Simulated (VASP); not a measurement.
# Ni (Fm-3m) in VASP: a series of runs, part 2 of 2

VASP 6.6.1.

### 3 Single point, PBEsol, collinear spin, ferromagnetic start

This run uses another cell than the first one, of 10.72 Å³/atom.

Input file INCAR:

```
SYSTEM = Ni
PREC = Accurate ; ENCUT = 600
EDIFF = 1E-6 ; ISMEAR = 0
SIGMA = 0.1 ; LREAL = .False.
LASPH = .True. ; NELM = 200
ALGO = Normal ; ISIF = 2
LWAVE = .False. ; LCHARG = .False.
ISPIN = 2 ; MAGMOM = 2
LORBIT = 11 ; LMAXMIX = 4
GGA = PS ; NBANDS = 15
GGA_COMPAT = .False.
```

Input file KPOINTS:

```
regular mesh
0
Gamma
  13 13 13
  0 0 0
```

Input file POSCAR:

```
Ni
1.0
    0.0000000000      1.7501145430      1.7501145430
    1.7501145430      0.0000000000      1.7501145430
    1.7501145430      1.7501145430      0.0000000000
Ni
1
Direct
    0.0000000000      0.0000000000      0.0000000000
```

Potentials or basis: VASP PAW PBE potentials, release 64 (Ni).

The run is started by

```console
cat potpaw_PBE.64/Ni/POTCAR > POTCAR
mpirun -np 1 vasp_std > vasp.out
```

OUTCAR:

```text
SYSTEM = Ni
   PREC = Accurate
   ENCUT = 600
   EDIFF = 1E-6
   ISMEAR = 0
   LREAL = .False.
   LASPH = .True.
   NELM = 200
   ISIF = 2
   ISPIN = 2
   LORBIT = 11
   GGA = PS

 ion  position               nearest neighbor table
   1  0.000  0.000  0.000-

  LATTYP: Found a face centered cubic cell.
 ALAT       =     3.5002290860

  Lattice vectors:

 A1 = (   0.0000000000,   1.7501145430,   1.7501145430)
 A2 = (   1.7501145430,   0.0000000000,   1.7501145430)
 A3 = (   1.7501145430,   1.7501145430,   0.0000000000)

Analysis of symmetry for initial positions (statically):
=====================================================================
 Subroutine PRICEL returns:
 Original cell was already a primitive cell.

 Routine SETGRP: Setting up the symmetry group for a
 face centered cubic supercell.

 Subroutine GETGRP returns: Found 48 space group operations
 (whereof 48 operations were pure point group operations)
 out of a pool of 48 trial point group operations.

The static configuration has the point symmetry O_h .

Analysis of symmetry for dynamics (positions and initial velocities):
=====================================================================
 Subroutine PRICEL returns:
 Original cell was already a primitive cell.

 Routine SETGRP: Setting up the symmetry group for a
 face centered cubic supercell.

 Subroutine GETGRP returns: Found 48 space group operations
 (whereof 48 operations were pure point group operations)
 out of a pool of 48 trial point group operations.

The dynamic configuration has the point symmetry O_h .

Analysis of structural, dynamic, and magnetic symmetry:
=====================================================================
 Subroutine PRICEL returns:
 Original cell was already a primitive cell.

 Routine SETGRP: Setting up the symmetry group for a
 face centered cubic supercell.

 Subroutine GETGRP returns: Found 48 space group operations
 (whereof 48 operations were pure point group operations)
 out of a pool of 48 trial point group operations.

The overall configuration has the point symmetry O_h .

 Subroutine INISYM returns: Found 48 space group operations
[... 162 lines left out ...]
      9      37.1724      0.00000
     10      37.1724      0.00000
     11      40.1347      0.00000
     12      40.1347      0.00000
     13      40.1347      0.00000
     14      43.1341      0.00000
[... 403 lines left out ...]
      4       7.3461      1.00000
      5       8.8359      1.00000
      6      10.2301      0.00000
      7      17.3582      0.00000
      8      28.3172      0.00000
      9      30.0040      0.00000
     10      32.1714      0.00000
     11      42.1986      0.00000
     12      42.4449      0.00000
     13      45.4715      0.00000
     14      48.7421      0.00000
     15      55.4001      0.00000

 [... further k-points ...]

 spin component 2

 k-point     1 :       0.0000    0.0000    0.0000
  band No.  band energies     occupation
      1       0.2253      1.00000
      2       7.6551      1.00000
      3       7.6551      1.00000
      4       7.6551      1.00000
      5       8.7373      1.00000
      6       8.7373      1.00000
      7      33.1109      0.00000
      8      37.1747      0.00000
      9      37.1747      0.00000
     10      37.1747      0.00000
     11      40.2589      0.00000
     12      40.2589      0.00000
     13      40.2589      0.00000
     14      43.0443      0.00000
[... 403 lines left out ...]
      4       7.9828      1.00000
      5       9.5758      0.00658
      6      10.6996      0.00000
      7      17.6309      0.00000
      8      28.3765      0.00000
      9      30.0956      0.00000
     10      32.2424      0.00000
     11      42.2044      0.00000
     12      42.4948      0.00000
     13      45.5424      0.00000
     14      48.9524      0.00000
     15      56.7903      0.00000

 [... further k-points ...]

------------------------ aborting loop because EDIFF is reached ----------------------------------------

  FORCE on cell =-STRESS in cart. coord.  units (eV):
  Direction    XX          YY          ZZ          XY          YZ          ZX
  --------------------------------------------------------------------------------------
  -------------------------------------------------------------------------------------
  Total       -0.4680749     -0.4680749     -0.4680749      0.0000000      0.0000000     -0.0000000
  in kB      -69.9514196    -69.9514196    -69.9514196      0.0000000      0.0000000     -0.0000000
  external PRESSURE =     -69.9514196 kB  Pullay stress =       0.0000000 kB

 VOLUME and BASIS-vectors are now :
 -----------------------------------------------------------------------------
  energy-cutoff  :      600.00
  volume of cell :       10.72
      direct lattice vectors                 reciprocal lattice vectors
     0.000000000  1.750114543  1.750114543    -0.285695586  0.285695586  0.285695586
     1.750114543  0.000000000  1.750114543     0.285695586 -0.285695586  0.285695586
     1.750114543  1.750114543  0.000000000     0.285695586  0.285695586 -0.285695586

 POSITION                                       TOTAL-FORCE (eV/Angst)
 -----------------------------------------------------------------------------------
      0.00000      0.00000      0.00000        -0.000000      0.000000      0.000000
 -----------------------------------------------------------------------------------
    total drift:                                0.000000      0.000000      0.000000

  FREE ENERGIE OF THE ION-ELECTRON SYSTEM (eV)
  ---------------------------------------------------
  free  energy   TOTEN  =        -6.1346593221 eV

  energy  without entropy=       -6.1264304853  energy(sigma->0) =       -6.13054490

 total charge

# of ion       s       p       d       tot
------------------------------------------
    1        0.506   0.516   8.317   9.340

 magnetization (x)

# of ion       s       p       d       tot
------------------------------------------
    1       -0.005  -0.023   0.662   0.634
```

OSZICAR:

```text
N       E                     dE             d eps       ncg     rms          rms(c)
DAV:   1     0.360660673080E+02    0.36066E+02   -0.48227E+03  5352   0.102E+03
DAV:   2    -0.558325698584E+01   -0.41649E+02   -0.38575E+02  5607   0.177E+02
DAV:   3    -0.716271463936E+01   -0.15795E+01   -0.15640E+01  6132   0.333E+01
DAV:   4    -0.717201849545E+01   -0.93039E-02   -0.93025E-02  6218   0.244E+00
DAV:   5    -0.717212566099E+01   -0.10717E-03   -0.10716E-03  6277   0.232E-01    0.119E+01
DAV:   6    -0.654191628668E+01    0.63021E+00   -0.14822E+01  7308   0.448E+01    0.631E+00
DAV:   7    -0.615246880699E+01    0.38945E+00   -0.28296E+00  6722   0.168E+01    0.177E+00
DAV:   8    -0.613918453263E+01    0.13284E-01   -0.25704E-02  5972   0.100E+00    0.947E-01
DAV:   9    -0.613575251811E+01    0.34320E-02   -0.17833E-03  8138   0.232E-01    0.347E-01
DAV:  10    -0.613466033274E+01    0.10922E-02   -0.13058E-03  8093   0.189E-01    0.435E-02
DAV:  11    -0.613465734539E+01    0.29874E-05   -0.20947E-05  6911   0.303E-02    0.266E-02
DAV:  12    -0.613465954260E+01   -0.21972E-05   -0.15120E-06  5230   0.736E-03    0.736E-03
DAV:  13    -0.613465932210E+01    0.22051E-06   -0.12313E-06  4896   0.765E-03
   1 F= -.61346593E+01 E0= -.61305449E+01  d E =-.822884E-02  mag=     0.6261
```

stdout:

```text
POSCAR found type information on POSCAR Ni
 POSCAR found :  1 types and       1 ions
 scaLAPACK will be used
 -----------------------------------------------------------------------------
|                                                                             |
|                                                                             |
|     You enforced a specific xc type in the INCAR file but a different       |
|     I HOPE YOU KNOW WHAT YOU ARE DOING!                                     |
|                                                                             |
 -----------------------------------------------------------------------------

 LDA part: xc-table for (Slater+PW92), standard interpolation
 POSCAR, INCAR and KPOINTS ok, starting setup
 FFT: planning ... GRIDC
 FFT: planning ... GRID_SOFT
 FFT: planning ... GRID
 WAVECAR not read
 entering main loop
```

Run time: 34 s. Hardware: 1 thread of Intel Xeon 8481C, shared host; peak memory 0.15 GiB.

What came out:

- Free energy: -6.1347 eV
- Pressure: -7.0 GPa
- Net moment: 0.63 μB per cell
- Site moments: Ni +0.63 μB
- Valence electrons inside the program's atomic spheres: Ni 9.34

Caveat: the cell stands under tension; the PAW data sets were made with another functional, which shifts forces and pressure a little.
